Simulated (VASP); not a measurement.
# Sb (P6_3/mmc) in VASP: notebook

The runs below take Sb through single point, with PBE+D3(BJ).

Program: VASP 6.6.1. These are calculated values, not measurements. Logs are shortened: lines on timing, memory, paths and dates and some standing lists are left out, and cuts for length are marked.

**1. The cell of the first run**

The structure is hexagonal, space group P6_3/mmc (No. 194). The conventional cell has a = 3.369 Å, b = 3.369 Å, c = 5.170 Å, α = 90.00°, β = 90.00°, γ = 120.00°. Sb (site symmetry -6m2) has 12 Sb at 3.24 to 3.37 Å within 4.3 Å.

This isn't the form of Sb at room conditions, which is rhombohedral.

**2. Single point, PBE+D3(BJ) (strain +0.000 along x and y, -0.030 along z)**

The input, INCAR:

```
ALGO = Normal
EDIFF = 1E-6
ENCUT = 520
GGA = PE
ISIF = 2
ISMEAR = 0
IVDW = 12
LASPH = T
LCHARG = F
LREAL = F
LWAVE = F
NBANDS = 12
NELM = 100
PREC = Accurate
SIGMA = 0.15
```

The input, KPOINTS:

```
k-points
0
Gamma
  18 18 10
```

The input, POSCAR:

```
Sb
1.0
    3.3690001795      0.0000000000      0.0000000000
   -1.6845000898      2.9176397408      0.0000000000
    0.0000000000      0.0000000000      5.1701000000
Sb
2
Direct
    0.3333333333      0.6666666667      0.2500000000
    0.6666666667      0.3333333333      0.7500000000
```

Potentials or basis: VASP PAW PBE potentials, release 64 (Sb).

On the command line:

```bash
cat potpaw_PBE.64/Sb/POTCAR > POTCAR
mpirun -np 1 vasp_std > vasp.out
```

OUTCAR:

```text
EDIFF = 1E-6
   ENCUT = 520
   GGA = PE
   ISIF = 2
   ISMEAR = 0
   IVDW = 12
   LASPH = T
   LREAL = F
   NELM = 100
   PREC = Accurate
 IVDW          = 12

 ion  position               nearest neighbor table
   1  0.333  0.667  0.250-   2 3.24   2 3.24   2 3.24   2 3.24   2 3.24   2 3.24
   2  0.667  0.333  0.750-   1 3.24   1 3.24   1 3.24   1 3.24   1 3.24   1 3.24

  LATTYP: Found a hexagonal cell.
 ALAT       =     3.3690001795
 C/A-ratio  =     1.5346095947

  Lattice vectors:

 A1 = (   3.3690001795,   0.0000000000,   0.0000000000)
 A2 = (  -1.6845000898,   2.9176397408,   0.0000000000)
 A3 = (   0.0000000000,   0.0000000000,   5.1701000000)

Analysis of symmetry for initial positions (statically):
=====================================================================
 Subroutine PRICEL returns:
 Original cell was already a primitive cell.

 Routine SETGRP: Setting up the symmetry group for a
 hexagonal supercell.

 Subroutine GETGRP returns: Found 24 space group operations
 (whereof 12 operations were pure point group operations)
 out of a pool of 24 trial point group operations.

The static configuration has the point symmetry D_3d.
 The point group associated with its full space group is D_6h.

Analysis of symmetry for dynamics (positions and initial velocities):
=====================================================================
 Subroutine PRICEL returns:
 Original cell was already a primitive cell.

 Routine SETGRP: Setting up the symmetry group for a
 hexagonal supercell.

 Subroutine GETGRP returns: Found 24 space group operations
 (whereof 12 operations were pure point group operations)
 out of a pool of 24 trial point group operations.

The dynamic configuration has the point symmetry D_3d.
 The point group associated with its full space group is D_6h.

 Subroutine INISYM returns: Found 24 space group operations
 (whereof 12 operations are pure point group operations),
 and found     1 'primitive' translations

----------------------------------------------------------------------------------------

                                     Primitive cell

  volume of cell :      50.8196

  direct lattice vectors                    reciprocal lattice vectors
     3.369000179  0.000000000  0.000000000     0.296823968  0.171371398  0.000000000
    -1.684500090  2.917639741  0.000000000     0.000000000  0.342742795  0.000000000
     0.000000000  0.000000000  5.170100000     0.000000000  0.000000000  0.193419856

  length of vectors
     3.369000179  3.369000180  5.170100000     0.342742795  0.342742795  0.193419856

  position of ions in fractional coordinates (direct lattice)
     0.333333333  0.666666667  0.250000000
     0.666666667  0.333333333  0.750000000

  ion indices of the primitive-cell ions
   primitive index   ion index
                 1           1
                 2           2

----------------------------------------------------------------------------------------

 KPOINTS: k-points

Automatic generation of k-mesh.
 Grid dimensions read from file:
 generate k-points for:   18   18   10

 Generating k-lattice:

  Cartesian coordinates                     Fractional coordinates (reciprocal lattice)
     0.016490220  0.009520633  0.000000000     0.055555556  0.000000000  0.000000000
     0.000000000  0.019041266  0.000000000     0.000000000  0.055555556  0.000000000
     0.000000000  0.000000000  0.019341986     0.000000000  0.000000000  0.100000000

  Length of vectors
     0.019041266  0.019041266  0.019341986

  Shift w.r.t. Gamma in fractional coordinates (k-lattice)
     0.000000000  0.000000000  0.000000000

 Subroutine IBZKPT returns following result:
 ===========================================

 Found    222 irreducible k-points:

 Following reciprocal coordinates:
            Coordinates               Weight
  0.000000  0.000000  0.000000      1.000000
  0.055556  0.000000  0.000000      6.000000
  0.111111  0.000000  0.000000      6.000000
  0.166667 -0.000000  0.000000      6.000000
  0.222222  0.000000  0.000000      6.000000
  0.277778 -0.000000  0.000000      6.000000
[... 16 lines left out ...]
  0.333333  0.111111  0.000000     12.000000
  0.388889  0.111111  0.000000     12.000000
 [... further k-points ...]
   k-points           NKPTS =    222   k-points in BZ     NKDIM =    222   number of bands    NBANDS=     12
   number of dos      NEDOS =    301   number of ions     NIONS =      2
   total plane-waves  NPLWV =  31360
   dimension x,y,z NGX =    28 NGY =   28 NGZ =   40
   dimension x,y,z NGXF=    56 NGYF=   56 NGZF=   80
   ions per type =               2
   NGX,Y,Z   is equivalent  to a cutoff of  13.82, 13.82, 12.86 a.u.
   NGXF,Y,Z  is equivalent  to a cutoff of  27.63, 27.63, 25.72 a.u.
 SYSTEM =  unknown system
   PREC   = accura    normal or accurate (medium, high low for compatibility)
   ISTART =      0    job   : 0-new  1-cont  2-samecut
   ICHARG =      2    charge: 1-file 2-atom 10-const
   ISPIN  =      1    spin polarized calculation?
   LNONCOLLINEAR =      F non collinear calculations
   LSORBIT =      F    spin-orbit coupling
   LASPH  =      T    aspherical Exc in radial PAW
   ENCUT  =  520.0 eV  38.22 Ry    6.18 a.u.   6.26  6.26  9.61*2*pi/ulx,y,z
   NELM   =    100;   NELMIN=  2; NELMDL= -5     # of ELM steps
   EDIFF  = 0.1E-05   stopping-criterion for ELM
   LREAL  =      F    real-space projection
   EDIFFG = 0.1E-04   stopping-criterion for IOM
   NSW    =      0    number of steps for IOM
   IBRION =     -1    ionic relax: 0-MD 1-quasi-New 2-CG
   NFREE  =      0    steps in history (QN), initial steepest desc. (CG)
   ISIF   =      2    stress and relaxation
   ISYM   =      2    0-nonsym 1-usesym 2-fastsym
   POTIM  = 0.5000    time-step for ionic-motion
   TEBEG  =    0.0;   TEEND  =   0.0 temperature during run
   PSTRESS=    0.0 pullay stress
   NELECT =      10.0000    total number of electrons
   NUPDOWN=      -1.0000    fix difference up-down
   EMIN   =  10.00;   EMAX   =-10.00  energy-range for DOS
   EFERMI =   0.00;   METHOD = LEGACY
   ISMEAR =     0;   SIGMA  =   0.15  broadening in eV -4-tet -1-fermi 0-gaus
   EFERMI_NEDOS =   21; number of points for ismear=-14 and -15
   IALGO  =     38    algorithm
   IMIX   =      4    mixing-type and parameters
     AMIX     =   0.40;   BMIX     =  1.00
     AMIX_MAG =   1.60;   BMIX_MAG =  1.00
  volume/ion in A,a.u.               =      25.41       171.47
  Fermi-wavevector in a.u.,A,eV,Ry     =   0.952206  1.799409 12.336354  0.906696
  Thomas-Fermi vector in A             =   2.080747
   LORBIT       =      0    0 simple, 1 ext, 2 COOP (PROOUT), +10 PAW based schemes
   GGA     = PE    functional components
   LHFCALC =     F    Hartree Fock is set to
   AEXX    =    0.0000 exact exchange contribution
   IVDW    =    12    specifies the selected vdW correction
   LEPSILON=     F    determine dielectric tensor
   LRPA    =     F    only Hartree local field effects (RPA)
 non-spin polarized calculation
 Gauss-broadening in eV      SIGMA  =   0.15
  energy-cutoff  :      520.00
  volume of cell :       50.82
 maximum number of plane-waves:      1399
 NGX is ok and might be reduce to    28

 number of electron      10.0000000 magnetization

 number of electron       9.9999999 magnetization

 Free energy of the ion-electron system (eV)
  ---------------------------------------------------
  ext. energy  EPLUGINS =         0.00000000
  ---------------------------------------------------
  free energy    TOTEN  =        -7.65659739 eV

  energy without entropy =       -7.64043006  energy(sigma->0) =       -7.64851373

 E-fermi :   9.2800     XC(G=0): -10.4848

 val. band max:        9.2422103484   @ k =   0.2778   0.2778   0.1000
 cond. band min:       9.2825474726   @ k =   0.1667   0.1667   0.4000
 fundamental gap:      0.0403371242
 Fermi energy:         9.2799662816

 k-point     1 :       0.0000    0.0000    0.0000
  band No.  band energies     occupation
      1      -4.1062      2.00000
      2       0.6375      2.00000
      3       3.2333      2.00000
      4      12.4160      0.00000
      5      12.4160      0.00000
      6      14.4048      0.00000
      7      14.4048      0.00000
      8      16.0338      0.00000
      9      16.4546      0.00000
     10      17.9713      0.00000
     11      19.2183      0.00000
     12      19.2183      0.00000

 k-point     2 :       0.0556    0.0000    0.0000
  band No.  band energies     occupation
      1      -4.0516      2.00000
      2       0.6833      2.00000
      3       3.2907      2.00000
      4      11.8039      0.00000
      5      12.1864      0.00000
      6      14.1325      0.00000
      7      14.5233      0.00000
      8      15.8791      0.00000
      9      16.8379      0.00000
     10      17.8554      0.00000
     11      19.1618      0.00000
     12      19.3818      0.00000

 k-point     3 :       0.1111    0.0000    0.0000
  band No.  band energies     occupation
      1      -3.8881      2.00000
      2       0.8189      2.00000
      3       3.4621      2.00000
      4      10.5244      0.00000
      5      11.6786      0.00000
      6      13.4062      0.00000
      7      14.6635      0.00000
      8      15.3984      0.00000
      9      16.7468      0.00000
     10      18.0615      0.00000
     11      19.2360      0.00000
     12      19.4997      0.00000
[... 286 lines left out ...]
 k-point    23 :       0.3333    0.1111    0.0000
  band No.  band energies     occupation
      1      -1.3818      2.00000
      2       1.8326      2.00000
      3       5.0681      2.00000
      4       6.0194      2.00000
      5       7.4676      2.00000
      6       8.8275      1.99998
      7      10.3449      0.00000
      8      12.2612      0.00000
      9      15.1371      0.00000
     10      15.4287      0.00000
     11      19.7574      0.00000
     12      20.2753      0.00000

 k-point    24 :       0.3889    0.1111    0.0000
  band No.  band energies     occupation
      1      -0.7245      2.00000
      2       1.3846      2.00000
      3       5.0938      2.00000
      4       6.6453      2.00000
      5       7.0218      2.00000
      6       8.2387      2.00000
      7       9.4961      0.04154
      8      12.1000      0.00000
      9      14.9798      0.00000
     10      15.2332      0.00000
     11      19.7257      0.00000
     12      20.2257      0.00000

 [... further k-points ...]

------------------------ aborting loop because EDIFF is reached ----------------------------------------

 Edisp (eV)   -1.11173

 E8    (eV) :    -0.5128

  FORCE on cell =-STRESS in cart. coord.  units (eV):
  Direction    XX          YY          ZZ          XY          YZ          ZX
  --------------------------------------------------------------------------------------
  -------------------------------------------------------------------------------------
  Total       0.58447     0.58447     0.56195    -0.00000     0.00000    -0.00000
  in kB      18.42631    18.42631    17.71658    -0.00000     0.00000    -0.00000
  external pressure =       18.19 kB  Pullay stress =        0.00 kB

 VOLUME and BASIS-vectors are now :
 -----------------------------------------------------------------------------
  energy-cutoff  :      520.00
  volume of cell :       50.82
      direct lattice vectors                 reciprocal lattice vectors
     3.369000179  0.000000000  0.000000000     0.296823968  0.171371398  0.000000000
    -1.684500090  2.917639741  0.000000000     0.000000000  0.342742795  0.000000000
     0.000000000  0.000000000  5.170100000     0.000000000  0.000000000  0.193419856

 POSITION                                       TOTAL-FORCE (eV/Angst)
 -----------------------------------------------------------------------------------
     -0.00000      1.94509      1.29252         0.000000     -0.000000      0.000000
      1.68450      0.97255      3.87757        -0.000000      0.000000      0.000000
 -----------------------------------------------------------------------------------
    total drift:                               -0.000000      0.000000      0.000000

  FREE ENERGIE OF THE ION-ELECTRON SYSTEM (eV)
  ---------------------------------------------------
  free  energy   TOTEN  =        -8.7683245066 eV

  energy  without entropy=       -8.7521571812  energy(sigma->0) =       -8.76024084
```

Wall time 100 s (1 thread of AMD EPYC 7R13 (Zen 3), shared host); peak memory 0.24 GiB.

What came out:

```yaml
Free_energy: -8.7683 eV
Pressure: 1.8 GPa
Band_gap_on_the_k_mesh: zero (bands 5 and 6 overlap by 7.55 eV)
Dispersion_energy_per_atom: -0.556 eV
```

Levels at points of the mesh, in eV from the Fermi level:
```tsv
k point	band 2	band 3	band 4	band 5	band 6	band 7	band 8	band 9
(0.00, 0.00, 0.00)	-8.64	-6.05	3.14	3.14	5.12	5.12	6.75	7.17
(0.50, 0.00, 0.00)	-8.32	-4.07	-2.68	-2.49	-0.21	-0.10	4.02	4.05
(0.00, 0.00, 0.50)	-11.95	0.03	0.03	4.14	4.14	4.14	4.14	8.25
(0.50, 0.00, 0.50)	-8.69	-5.65	-5.65	1.39	1.39	2.33	2.33	5.82
```

Caveat: the cell differs from its parent crystal (strain +0.000 along x and y, -0.030 along z); spin-orbit coupling is left out, which moves the levels of the heavy elements.

**3. Single point, PBE+D3(BJ) (strain -0.015 along x and y, +0.000 along z)**

The input, INCAR:

```
SYSTEM = Sb
PREC = Accurate
ENCUT = 520
EDIFF = 1E-6
ISMEAR = 0
SIGMA = 0.15
LREAL = .False.
LASPH = .True.
NELM = 80
ALGO = Normal
ISIF = 2
LWAVE = .False.
LCHARG = .False.
GGA = PE
IVDW = 12
NBANDS = 12
```

The input, KPOINTS:

```
Automatic mesh
0
Gamma
  18 18 10
  0 0 0
```

The input, POSCAR:

```
Sb
1.0
    3.3184651768      0.0000000000      0.0000000000
   -1.6592325884      2.8738751447      0.0000000000
    0.0000000000      0.0000000000      5.3300000000
Sb
2
Direct
    0.3333333333      0.6666666667      0.2500000000
    0.6666666667      0.3333333333      0.7500000000
```

Potentials or basis: VASP PAW PBE potentials, release 64 (Sb).

On the command line:

```bash
cat potpaw_PBE.64/Sb/POTCAR > POTCAR
mpirun -np 1 vasp_std > vasp.out
```

Run time: 89 s. Hardware: 1 thread of AMD EPYC 7R13 (Zen 3), shared host; peak memory 0.24 GiB.

Results (log left out):

| Property | Result |
| --- | --- |
| Free energy | -8.7822 eV |
| Pressure | 1.8 GPa |
| Band gap on the k mesh | zero (bands 5 and 6 overlap by 8.02 eV) |
| Dispersion energy per atom | -0.556 eV |

Stress tensor (GPa, compression positive):
```
1.20 0.00 0.00
0.00 1.20 0.00
0.00 0.00 2.90
```

Levels at points of the mesh, in eV from the Fermi level:
```
           k point  band 3  band 4  band 5  band 6  band 7  band 8
(0.00, 0.00, 0.00)   -6.16    3.65    3.65    5.46    5.46    6.12
(0.50, 0.00, 0.00)   -4.35   -3.08   -2.46   -0.23    0.25    3.94
(0.00, 0.00, 0.50)   -0.59   -0.59    4.56    4.56    4.56    4.56
(0.50, 0.00, 0.50)   -5.66   -5.66    1.62    1.62    2.05    2.05
```

Caveat: the cell differs from its parent crystal (strain -0.015 along x and y, +0.000 along z); spin-orbit coupling is left out, which moves the levels of the heavy elements.

The gap in the log of VASP goes by the Fermi energy; the results here count the filled bands.